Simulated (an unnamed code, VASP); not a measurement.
MnO2 in VASP and in the unnamed code

```
Mn O
1.0
     1.42843    0.82471    4.58393
    -1.42843    0.82471    4.58393
     0.00000   -1.64941    4.58393
Mn O
1 2
Direct
  0.00000 0.00000 0.00000
  0.73564 0.73564 0.73564
  0.26436 0.26436 0.26436
```

Alike in both runs: task single point; functional PBE; k mesh 11 × 11 × 11; occupations fermi-dirac, width 0.05 eV; collinear spin.

|  | VASP | unnamed code |
| --- | --- | --- |
| version | VASP 6.6.1 | unnamed code |
| potentials or method | VASP PAW PBE potentials, release 64 (Mn_sv, O) | unnamed-code PAW |
| plane-wave cutoff (eV) | 700 | 420 |
| valence electrons in the cell | 27 | 27 |

The unnamed code gave:

```
gap on the k mesh at the Fermi level (eV)                     : 0.88
least direct gap on the mesh (eV)                             : 0.95
pressure (GPa)                                                : 4.9
traceless stress, the component that is largest in VASP (GPa) : -0.53
rms of the force components (eV/Å)                            : 0.102
net moment per atom (μB)                                      : 1.00
size of the moment on the site where the two differ most (μB) : 2.49
```

**Question.** Estimate VASP's values.

**Answer.** gap on the k mesh at the Fermi level (eV): 0.87; least direct gap on the mesh (eV): 0.93; pressure (GPa): 4.6; traceless stress, the component that is largest in VASP (GPa): -0.64; rms of the force components (eV/Å): 0.092; net moment per atom (μB): 1.00; size of the moment on the site where the two differ most (μB): 2.72.

Site moments also hang on the region over which each program counts them. Atom by atom the forces differ by 0.009 eV/Å (rms over components).

Noted on the unnamed code's run: odd divisions of the mesh miss points on the zone boundary, where band edges often lie, so the gap on the mesh can be too wide.

Cost of the runs:

- unnamed code: 2.5 s of wall time on 2 threads of an AMD EPYC 9B45 (Zen 5), started by `dft run input.yaml --threads 2 --pin off --max-ram 5120MiB --backend cpu --events-out ev --progress --plain --runs-dir out`.

Each run was timed once on a host shared with other jobs, which can slow it. A run may also have computed things that aren't shown. The unnamed code was a development build.
